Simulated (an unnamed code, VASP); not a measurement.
## Two plane-wave programs on BeAu2S2

```xyz
5
Lattice="3.7303 0.0000 0.0000 0.0000 3.7303 0.0000 0.0000 0.0000 7.3149" Properties=species:S:1:pos:R:3 pbc="T T T"
Be    0.0000    0.0000    3.6574
S     0.0000    0.0000    5.4881
S     0.0000    0.0000    1.8268
Au    1.8651    0.0000    0.0000
Au    0.0000    1.8651    0.0000
```

Alike in both runs: task relaxation of cell and atoms; functional PBE; k mesh 6 × 6 × 4; occupations gaussian, width 0.1 eV; no spin polarisation.

```csv
,VASP,unnamed code
version,VASP 6.6.1,unnamed code
potentials or method,"VASP PAW PBE potentials, release 64 (Be, S, Au), cutoff 600 eV","scalar-relativistic, plane waves, PAW"
valence electrons in the cell,36,52
```

|  | VASP | unnamed code | unnamed code less VASP |
| --- | --- | --- | --- |
| gap on the k mesh at the Fermi level, each at its own relaxed structure (eV) | none | none | - |
| relaxed volume (Å³/atom) | 25.11 | 24.94 | -0.177 |
| relaxed cell length with the largest relative difference (Å) | 4.213 | 4.194 | -0.0189 |

A gap of «none» marks a metal or a gap that the smearing closes. VASP's potentials hold 36 valence electrons a cell and the unnamed code's 52, so a difference there can come from the potentials and not from the codes.

Spin-orbit coupling is off throughout. Noted on VASP's run: the volume moved by over 15 %.

Cost of the runs:

- unnamed code: 31 s of wall time on 1 thread of an Arm Neoverse V2, started by `dft run input.yaml --threads 1 --pin off --max-ram 2560MiB --backend cpu --events-out ev --progress --plain --runs-dir out`.

Each time is that of a single run on a host shared with other jobs, which can slow it. The unnamed code's time covers its whole relaxation, of 6 steps. The unnamed code was a development build.
